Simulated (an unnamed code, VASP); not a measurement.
W12CO: VASP beside the unnamed code

INCAR

```
SYSTEM = W12CO
PREC = Accurate
ENCUT = 520
EDIFF = 1E-6
ISMEAR = 0
SIGMA = 0.1
LREAL = .False.
LASPH = .True.
NELM = 60
ALGO = Normal
ISIF = 2
LWAVE = .False.
LCHARG = .False.
LDIPOL = .True.
IDIPOL = 3
DIPOL = 0.5 0.5 0.303
GGA = PE
IVDW = 12
NBANDS = 102
```

Contents of KPOINTS:

```
Automatic mesh
0
Gamma
  5 5 1
  0 0 0
```

The input POSCAR:

```
W12CO
1.0
    5.4724694858      0.0000000000      0.0000000000
   -1.8241564953      5.1594937110      0.0000000000
    0.0000000000      0.0000000000     23.4132206217
W O C
12 1 1
Direct
    0.2500000000      0.2500000000      0.1708436470
    0.2500000000      0.7500000000      0.1708436470
    0.7500000000      0.2500000000      0.1708436470
    0.7500000000      0.7500000000      0.1708436470
    0.0000000000      0.0000000000      0.2640140555
    0.0000000000      0.5000000000      0.2640140555
    0.5000000000      0.0000000000      0.2640140555
    0.5000000000      0.5000000000      0.2640140555
    0.2500000000      0.2500000000      0.3572007780
    0.2500000000      0.7500000000      0.3572007780
    0.7500000000      0.2500000000      0.3572007780
    0.7500000000      0.7500000000      0.3572007780
    0.3333333333      0.3333333333      0.5109600603
    0.3333333333      0.3333333333      0.5600776089
```

Input for the unnamed code:

```yaml
crystal:
  lattice:
    - [5.4724694858, 0.0, 0.0]
    - [-1.8241564953, 5.159493711, 0.0]
    - [0.0, 0.0, 23.4132206217]
  atoms:
    - { symbol: W, position: [0.25, 0.25, 0.170843647] }
    - { symbol: W, position: [0.25, 0.75, 0.170843647] }
    - { symbol: W, position: [0.75, 0.25, 0.170843647] }
    - { symbol: W, position: [0.75, 0.75, 0.170843647] }
    - { symbol: W, position: [0.0, 0.0, 0.2640140555] }
    - { symbol: W, position: [0.0, 0.5, 0.2640140555] }
    - { symbol: W, position: [0.5, 0.0, 0.2640140555] }
    - { symbol: W, position: [0.5, 0.5, 0.2640140555] }
    - { symbol: W, position: [0.25, 0.25, 0.357200778] }
    - { symbol: W, position: [0.25, 0.75, 0.357200778] }
    - { symbol: W, position: [0.75, 0.25, 0.357200778] }
    - { symbol: W, position: [0.75, 0.75, 0.357200778] }
    - { symbol: O, position: [0.3333333333, 0.3333333333, 0.5109600603] }
    - { symbol: C, position: [0.3333333333, 0.3333333333, 0.5600776089] }
basis:
  ecutwfc: 420
kpoints:
  mp_grid: { grid: [5, 5, 1] }
hamiltonian:
  xc: pbe
  pseudopotentials: { kind: paw, paw: { folder: soft_1 } }
  dispersion: d3bj
scf:
  occupations: { method: gaussian, width: 0.1 }
output:
  forces: true
  eigenvalues: true
efield:
  axis: 3
  dipole_correction: true
  ramp_width: 0.04
```

Alike in both runs: task single point; functional PBE; dispersion D3(BJ); k mesh 5 × 5 × 1; occupations gaussian, width 0.1 eV; no spin polarisation.

|  | VASP | unnamed code |
| --- | --- | --- |
| version | VASP 6.6.1 | unnamed code |
| potentials or method | VASP PAW PBE potentials, release 64 (W_sv, O, C) | scalar-relativistic, plane waves, PAW |
| plane-wave cutoff (eV) | 520 | 420 |
| valence electrons in the cell | 178 | 178 |

VASP gave:

| Property | Result |
| --- | --- |
| gap on the k mesh at the Fermi level (eV) | none |
| rms of the force components (eV/Å) | 0.155 |

Task: Which values does the unnamed code return?

Result: gap on the k mesh at the Fermi level (eV): none; rms of the force components (eV/Å): 0.332.

Atom by atom the forces differ by 0.178 eV/Å (rms over components). A gap of «none» marks a metal or a gap that the smearing closes. One of these differences is far larger than is usual between the two programs; its cause wasn't traced.

Neither program's run includes spin-orbit coupling. Noted on VASP's run: the standard files for N, O and F lose accuracy on very short bonds.

Run times:

- unnamed code: 8.7 s of wall time on 4 threads of an Intel Xeon 6975P-C (Granite Rapids), started by `dft run input.yaml --threads 4 --pin off --max-ram 12288MiB --backend cpu --events-out ev --progress --plain --runs-dir out`.

Each run was timed once on a shared host, so it is rough. A time includes anything else that the run computed. The unnamed code was a development build.
